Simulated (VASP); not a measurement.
Zn3BiAs: single point with LDA

Zn3BiAs:

```
Bi As Zn
1.0
     5.33905    0.00000    0.00000
     0.00000    5.33905    0.00000
     0.00000    0.00000    5.33905
Bi As Zn
1 1 3
Direct
  0.00000 0.00000 0.00000
  0.50000 0.50000 0.50000
  0.50000 0.50000 0.00000
  0.50000 0.00000 0.50000
  0.00000 0.50000 0.50000
```

```json
{
 "Program": "VASP 6.6.1",
 "Task": "single point",
 "Functional": "LDA",
 "Potentials or basis": "VASP PAW LDA potentials, release 64 (Bi_d, As, Zn)",
 "Cutoff": "500 eV",
 "k mesh": "4 × 4 × 4",
 "Occupations": "gaussian, width 0.05 eV",
 "Spin": "no spin polarisation"
}
```

```
Pressure               : -9.0 GPa
Band gap on the k mesh : zero (bands 28 and 29 overlap by 0.24 eV)
```

Levels at points of the mesh, in eV from the Fermi level:
```
           k point  band 26  band 27  band 28  band 29  band 30  band 31
(0.00, 0.00, 0.00)    -1.66    -1.66    -1.66     0.16     0.16     0.16
(0.50, 0.00, 0.00)    -2.64    -1.46    -0.24    -0.24     2.07     2.61
(0.50, 0.50, 0.00)    -1.69    -0.09    -0.09     0.32     0.82     2.54
(0.50, 0.50, 0.50)    -1.78    -1.78    -1.78     3.27     3.27     3.27
```

Run time: 69 s on 1 thread of Intel Xeon 8481C, on a shared host, peak memory 0.22 GiB.

Caveat: the cell stands under tension; spin-orbit coupling is left out, which moves the levels of the heavy elements.
